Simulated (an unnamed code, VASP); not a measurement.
One calculation of Hf19Cl4O36, two programs

```
Hf O Cl
1.0
    10.77631    0.00000    0.00000
     5.38815    9.33256    0.00000
     0.00000    0.00000   19.89941
Hf O Cl
19 36 4
Direct
  0.88889 0.22222 0.16248
  0.22222 0.22222 0.16248
  0.55556 0.22222 0.16248
  0.88889 0.55556 0.16248
  0.22222 0.55556 0.16248
  0.55556 0.55556 0.16248
  0.88889 0.88889 0.16248
  0.22222 0.88889 0.16248
  0.55556 0.88889 0.16248
  0.99550 0.00242 0.30508
  0.33536 0.00248 0.30501
  0.66671 0.99979 0.30481
  0.99930 0.33477 0.30518
  0.33116 0.32683 0.30415
  0.67538 0.32669 0.30415
  0.99908 0.66687 0.30534
  0.32209 0.68919 0.30824
  0.66759 0.66694 0.30539
  0.47957 0.37610 0.46546
  0.10914 0.44456 0.34265
  0.47759 0.37536 0.36676
  0.77973 0.44482 0.34233
  0.09889 0.78711 0.34053
  0.44746 0.78713 0.34030
  0.77955 0.77408 0.34449
  0.11007 0.11305 0.34269
  0.44212 0.10862 0.34196
  0.78242 0.10868 0.34213
  0.00000 0.00000 0.19933
  0.33333 0.00000 0.19933
  0.66667 0.00000 0.19933
  0.00000 0.33333 0.19933
  0.33333 0.33333 0.19933
  0.66667 0.33333 0.19933
  0.00000 0.66667 0.19933
  0.33333 0.66667 0.19933
  0.66667 0.66667 0.19933
  0.88786 0.22373 0.26715
  0.22151 0.22374 0.26710
  0.55491 0.22372 0.26618
  0.88845 0.55684 0.26674
  0.23919 0.54949 0.27401
  0.54430 0.54909 0.27417
  0.88434 0.88914 0.26656
  0.22131 0.89059 0.26824
  0.55990 0.88919 0.26650
  0.77778 0.77778 0.12563
  0.11111 0.77778 0.12563
  0.44444 0.77778 0.12563
  0.77778 0.11111 0.12563
  0.11111 0.11111 0.12563
  0.44444 0.11111 0.12563
  0.77778 0.44444 0.12563
  0.11111 0.44444 0.12563
  0.44444 0.44444 0.12563
  0.26748 0.41338 0.51768
  0.60429 0.12133 0.47725
  0.34252 0.65013 0.43909
  0.66384 0.40761 0.51064
```

Alike in both runs: task single point; functional PBE; dispersion D3(BJ); k mesh 1 × 1 × 1; occupations gaussian, width 0.4 eV; no spin polarisation.

```csv
,VASP,unnamed code
version,VASP 6.6.1,unnamed code
potentials or method,"VASP PAW PBE potentials, release 64 (Hf_pv, O, Cl)","scalar-relativistic, plane waves, PAW"
plane-wave cutoff (eV),520,420
valence electrons in the cell,434,738
```

The unnamed code gave:

```
rms of the force components (eV/Å) : 0.211
```

**Question.** Estimate VASP's values.

**Answer.** rms of the force components (eV/Å): 0.219.

VASP's potentials hold 434 valence electrons a cell and the unnamed code's 738, so a difference there can come from the potentials and not from the codes.

The k mesh is coarse, so the values compare programs but aren't converged. Neither program's run includes spin-orbit coupling.

How long it took:

|  | VASP | unnamed code |
| --- | --- | --- |
| wall time | not given | 4.5 s |
| run on | 1 core | 5 threads |
| processor | Intel Xeon Platinum 8259CL (Skylake/Cascade Lake) | AMD EPYC 7R13 (Zen 3) |
| GPUs | none | 1 NVIDIA H100 GPU |
| launch command | `mpirun -np 1 vasp_gam > vasp.out` | not recorded |

Each run was timed once on a shared host, so it is rough. A run may also have computed things that aren't shown. The unnamed code was a development build.
